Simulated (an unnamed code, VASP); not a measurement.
## CaO in VASP and in the unnamed code

The input INCAR:

```
SYSTEM = CaO
  ALGO = Normal
  EDIFF = 1E-6
  ENCUT = 520
  GGA = PE
  ISIF = 2
  ISMEAR = 0
  LASPH = .TRUE.
  LCHARG = .FALSE.
  LREAL = .FALSE.
  LWAVE = .FALSE.
  NBANDS = 15
  NELM = 60
  PREC = Accurate
  SIGMA = 0.05
```

The input KPOINTS:

```
k-points
0
G
  12 12 12
  0 0 0
```

The input POSCAR:

```
CaO
1.0
   -0.0006443632      2.4534040915      2.4534776838
    2.4166754203      0.0435475714      2.4092857491
    2.4219935663      2.4145303028      0.0382294254
Ca O
1 1
Direct
    0.4850774678      0.5038927941      0.5151831501
    0.0149225322     -0.0038927941     -0.0151831501
```

Input for the unnamed code:

```yaml
crystal:
  lattice:
    - [-0.0006443632, 2.4534040915, 2.4534776838]
    - [2.4166754203, 0.0435475714, 2.4092857491]
    - [2.4219935663, 2.4145303028, 0.0382294254]
  atoms:
    - { symbol: Ca, position: [0.4850774678, 0.5038927941, 0.5151831501] }
    - { symbol: O, position: [0.0149225322, -0.0038927941, -0.0151831501] }
basis:
  ecutwfc: 420
  ecutrho_ratio: 4
kpoints:
  mp_grid: { grid: [12, 12, 12] }
hamiltonian:
  xc: pbe
scf:
  occupations: { method: gaussian, width: 0.05 }
output:
  forces: true
  stress: true
  eigenvalues: true
```

Change from the starting cell: all atoms moved at random (sigma 0.03 Å), cell strained at random (1 %).

Alike in both runs: task single point; functional PBE; k mesh 12 × 12 × 12; occupations gaussian, width 0.05 eV; no spin polarisation.

```csv
,VASP,unnamed code
version,VASP 6.6.1,unnamed code
potentials or method,"VASP PAW PBE potentials, release 64 (Ca_sv, O)","scalar-relativistic, plane waves, PAW"
plane-wave cutoff (eV),520,420
valence electrons in the cell,16,16
```

|  | VASP | unnamed code | unnamed code less VASP |
| --- | --- | --- | --- |
| gap on the k mesh at the Fermi level (eV) | 3.64 | 3.66 | +0.018 |
| least direct gap on the mesh (eV) | 3.97 | 3.99 | +0.017 |
| pressure (GPa) | 1.1 | 0.5 | -0.55 |
| traceless stress, the component that is largest in VASP (GPa) | -2.57 | -2.59 | -0.019 |
| rms of the force components (eV/Å) | 0.181 | 0.172 | -0.0090 |

Atom by atom the forces differ by 0.009 eV/Å (rms over components).

Run times:

- unnamed code: 15 s of wall time on 2 threads of an Arm Neoverse V1, started by `dft run input.yaml --threads 2 --pin off --max-ram 2662MiB --backend cpu --events-out ev --progress --plain --runs-dir out`.

Each run was timed once on a shared host, so it is rough. A time includes anything else that the run computed. The unnamed code was a development build.
